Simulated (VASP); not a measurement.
# CoPdO2 (R-3m) in VASP: further runs, part 2 of 2

VASP 6.6.1. The steps go on from the part before.

**4. Single point, PBE+U (biaxial strain in the a-b plane: +6.0 %, then relaxed in part)**

INCAR

```
SYSTEM = CoPdO2
PREC = Accurate ; ENCUT = 520
EDIFF = 1E-6 ; ISMEAR = 0
SIGMA = 0.1 ; LREAL = .FALSE.
LASPH = .TRUE. ; NELM = 150
ALGO = Normal ; ISIF = 2
LWAVE = .FALSE. ; LCHARG = .FALSE.
LMAXMIX = 4 ; LDAU = .TRUE.
LDAUTYPE = 2 ; LDAUL = 2 -1 -1
LDAUU = 3.32 0 0 ; LDAUJ = 0 0 0
LDAUPRINT = 1 ; GGA = PE
NBANDS = 58
```

KPOINTS

```
Automatic mesh
0
G
  12 12 2
  0 0 0
```

POSCAR

```
CoPdO2
1.0
    3.0381407993      0.0000000000      0.0000000000
   -1.5190703996      2.6311071124      0.0000000000
    0.0000000000      0.0000000000     17.3817878607
Co Pd O
3 3 6
Direct
    0.6666666667      0.3333333333      0.8333333333
    0.3333333333      0.6666666667      0.1666666667
    0.0000000000      0.0000000000      0.5000000000
    0.0000000000      0.0000000000      0.0000000000
    0.6666666667      0.3333333333      0.3333333333
    0.3333333333      0.6666666667      0.6666666667
    0.3333333333      0.6666666667      0.7813475779
    0.0000000000      0.0000000000      0.8853190887
    0.0000000000      0.0000000000      0.1146809113
    0.6666666667      0.3333333333      0.2186524221
    0.6666666667      0.3333333333      0.4480142446
    0.3333333333      0.6666666667      0.5519857554
```

Started as:

```sh
> cat potpaw_PBE.64/Co/POTCAR potpaw_PBE.64/Pd/POTCAR potpaw_PBE.64/O/POTCAR > POTCAR
> mpirun -np 1 vasp_std > vasp.out
```

It took 15 min on 1 thread of Intel Xeon 8259CL, shared host; peak memory 0.43 GiB.

It converged, with:

```yaml
Free_energy: -69.6017 eV
Pressure: -11.6 GPa
Largest_force: 0.035 eV/Å
Band_gap_on_the_k_mesh: zero (an odd number of electrons rules out a gap without spin polarisation)
```

Forces on the atoms (eV/Å):
```
Co   0.000  0.000  0.000
Co   0.000  0.000  0.000
Co   0.000  0.000  0.000
Pd   0.000  0.000  0.000
Pd   0.000  0.000  0.000
Pd   0.000  0.000  0.000
O    0.000  0.000  0.035
O    0.000  0.000 -0.035
O    0.000  0.000  0.035
O    0.000  0.000 -0.035
O    0.000  0.000  0.035
O    0.000  0.000 -0.035
```

Stress tensor (GPa, compression positive):
```
-17.21   0.00   0.00
  0.00 -17.21   0.00
  0.00   0.00  -0.27
```

Levels at points of the mesh, in eV from the Fermi level:
```csv
k point,band 45,band 46,band 47,band 48,band 49,band 50
"(0.00, 0.00, 0.00)",-0.83,-0.83,-0.83,-0.83,1.87,1.87
"(0.50, 0.00, 0.00)",-0.63,0.20,0.54,0.54,1.28,1.28
"(0.00, 0.00, 0.50)",-1.23,-1.23,-0.65,-0.65,1.79,1.79
"(0.50, 0.00, 0.50)",-0.63,0.29,0.29,0.77,1.05,1.53
```

Eigenvalues of the final occupation matrices:
```csv
site,spin,trace,eigenvalues
site 1 d,1,3.63,0.37 0.37 0.96 0.96 0.96
site 1 d,2,3.63,0.37 0.37 0.96 0.96 0.96
site 2 d,1,3.63,0.37 0.37 0.96 0.96 0.96
site 2 d,2,3.63,0.37 0.37 0.96 0.96 0.96
site 3 d,1,3.63,0.37 0.37 0.96 0.96 0.96
site 3 d,2,3.63,0.37 0.37 0.96 0.96 0.96
```

Caveat: the cell differs from its parent crystal (biaxial strain in the a-b plane: +6.0 %, then relaxed in part); the stress differs along the axes, from -17 to -0 GPa; an odd number of electrons without spin polarisation forces a metal; a magnetic or distorted state may lie lower; the run has no spin polarisation; U without spin polarisation on a metal has little footing. Spin polarisation is off, so any magnetic state and its effect on volume and gap are missing.

**5. Single point, PBE+U (biaxial strain in the a-b plane: +6.0 %)**

INCAR

```
PREC     = Accurate       # precision mode
ENCUT    = 520            # plane-wave cutoff, eV
EDIFF    = 1E-6           # SCF threshold, eV
ISMEAR   = 0              # smearing method
SIGMA    = 0.1            # smearing width, eV
LREAL    = False          # projectors in reciprocal space
LASPH    = True           # aspherical terms in the spheres
NELM     = 150            # most SCF steps
ALGO     = Normal         # electronic algorithm
ISIF     = 2              # what is computed and relaxed
LWAVE    = False          # write WAVECAR
LCHARG   = False          # write CHGCAR
LMAXMIX  = 4              # l up to which the mixer works
LDAU     = True           # DFT+U
LDAUTYPE = 2            
LDAUL    = 2 -1 -1        # shell
LDAUU    = 3.32 0 0       # U, eV
LDAUJ    = 0 0 0        
LDAUPRINT= 1            
GGA      = PE             # functional
NBANDS   = 58             # bands
```

KPOINTS

```
regular mesh
0
Gamma
  12 12 2
```

POSCAR

```
CoPdO2
1.0
    3.0381407993      0.0000000000      0.0000000000
   -1.5190703996      2.6311071124      0.0000000000
    0.0000000000      0.0000000000     17.1912630893
Co Pd O
3 3 6
Direct
    0.6666666667      0.3333333333      0.8333333333
    0.3333333333      0.6666666667      0.1666666667
    0.0000000000      0.0000000000      0.5000000000
    0.0000000000      0.0000000000      0.0000000000
    0.6666666667      0.3333333333      0.3333333333
    0.3333333333      0.6666666667      0.6666666667
    0.3333333333      0.6666666667      0.7805869106
    0.0000000000      0.0000000000      0.8860797560
    0.0000000000      0.0000000000      0.1139202440
    0.6666666667      0.3333333333      0.2194130894
    0.6666666667      0.3333333333      0.4472535773
    0.3333333333      0.6666666667      0.5527464227
```

Started as:

```sh
> cat potpaw_PBE.64/Co/POTCAR potpaw_PBE.64/Pd/POTCAR potpaw_PBE.64/O/POTCAR > POTCAR
> mpirun -np 1 vasp_std > vasp.out
```

Run time: 5.5 min. Hardware: 1 thread of Intel Xeon Platinum 8124M at 3.00GHz (Skylake/Cascade Lake), shared host; peak memory 0.41 GiB.

It converged, with:

```yaml
Free_energy: -69.5487 eV
Pressure: -9.1 GPa
Largest_force: 0.530 eV/Å
Band_gap_on_the_k_mesh: zero (an odd number of electrons rules out a gap without spin polarisation)
```

Forces on the atoms (eV/Å):
```
Co   0.000  0.000  0.000
Co   0.000  0.000  0.000
Co   0.000  0.000  0.000
Pd   0.000  0.000  0.000
Pd   0.000  0.000  0.000
Pd   0.000  0.000  0.000
O    0.000  0.000  0.530
O    0.000  0.000 -0.530
O    0.000  0.000  0.530
O    0.000  0.000 -0.530
O    0.000  0.000  0.530
O    0.000  0.000 -0.530
```

Stress tensor (GPa, compression positive):
```
-17.03   0.00   0.00
  0.00 -17.03   0.00
  0.00   0.00   6.74
```

Levels at points of the mesh, in eV from the Fermi level:
```csv
k point,band 42,band 43,band 44,band 45,band 46,band 47,band 48,band 49,band 50,band 51
"(0.00, 0.00, 0.00)",-1.59,-1.55,-1.55,-0.83,-0.83,-0.83,-0.83,1.82,1.82,1.82
"(0.50, 0.00, 0.00)",-1.33,-0.71,-0.71,-0.71,0.23,0.57,0.57,1.29,1.29,1.64
"(0.00, 0.00, 0.50)",-1.57,-1.27,-1.27,-1.27,-1.27,-0.63,-0.63,1.72,1.72,1.98
"(0.50, 0.00, 0.50)",-1.21,-0.71,-0.71,-0.71,0.32,0.32,0.85,1.02,1.55,1.55
```

Eigenvalues of the final occupation matrices:
```
    site  spin  trace               eigenvalues
site 1 d     1   3.63  0.38 0.38 0.96 0.96 0.96
site 1 d     2   3.63  0.38 0.38 0.96 0.96 0.96
site 2 d     1   3.63  0.38 0.38 0.96 0.96 0.96
site 2 d     2   3.63  0.38 0.38 0.96 0.96 0.96
site 3 d     1   3.63  0.38 0.38 0.96 0.96 0.96
site 3 d     2   3.63  0.38 0.38 0.96 0.96 0.96
```

Caveat: the cell differs from its parent crystal (biaxial strain in the a-b plane: +6.0 %); the stress differs along the axes, from -17 to 7 GPa; an odd number of electrons without spin polarisation forces a metal; a magnetic or distorted state may lie lower; the run has no spin polarisation; U without spin polarisation on a metal has little footing. Spin polarisation is off, so any magnetic state and its effect on volume and gap are missing.

**6. Summary**

| cell | gap on the mesh (eV) | pressure (GPa) | largest force (eV/Å) |
| --- | --- | --- | --- |
| a = 2.809, b = 2.809, c = 17.477 Å, angles 90.0, 90.0, 120.0°, 12 atoms, atomic positions A | none | 13.1 | 0.11 |
| a = 2.752, b = 2.752, c = 17.120 Å, angles 90.0, 90.0, 120.0°, 12 atoms, atomic positions B | none | 32.2 | 0.15 |
| a = 3.038, b = 3.038, c = 17.382 Å, angles 90.0, 90.0, 120.0°, 12 atoms, atomic positions C | none | -11.6 | 0.03 |
| a = 3.038, b = 3.038, c = 17.191 Å, angles 90.0, 90.0, 120.0°, 12 atoms, atomic positions D | none | -9.1 | 0.53 |

Alike in all rows: task single point; level PBE+U; potentials or basis VASP PAW PBE potentials, release 64 (Co, Pd, O); no spin polarisation; Co d U = 3.32 eV; k mesh 12 × 12 × 2; cutoff (eV) 520; smearing gaussian 0.1 eV.

Caveats: an odd number of electrons without spin polarisation forces a metal; a magnetic or distorted state may lie lower; the run has no spin polarisation; U without spin polarisation on a metal has little footing; the stress differs along the axes, from 11 to 18 GPa (at least some runs); the stress differs along the axes, from 27 to 43 GPa (at least some runs); the stress differs along the axes, from -17 to -0 GPa (at least some runs).

Total energies depend on the potentials used, so only differences within one code and one set of settings carry meaning.
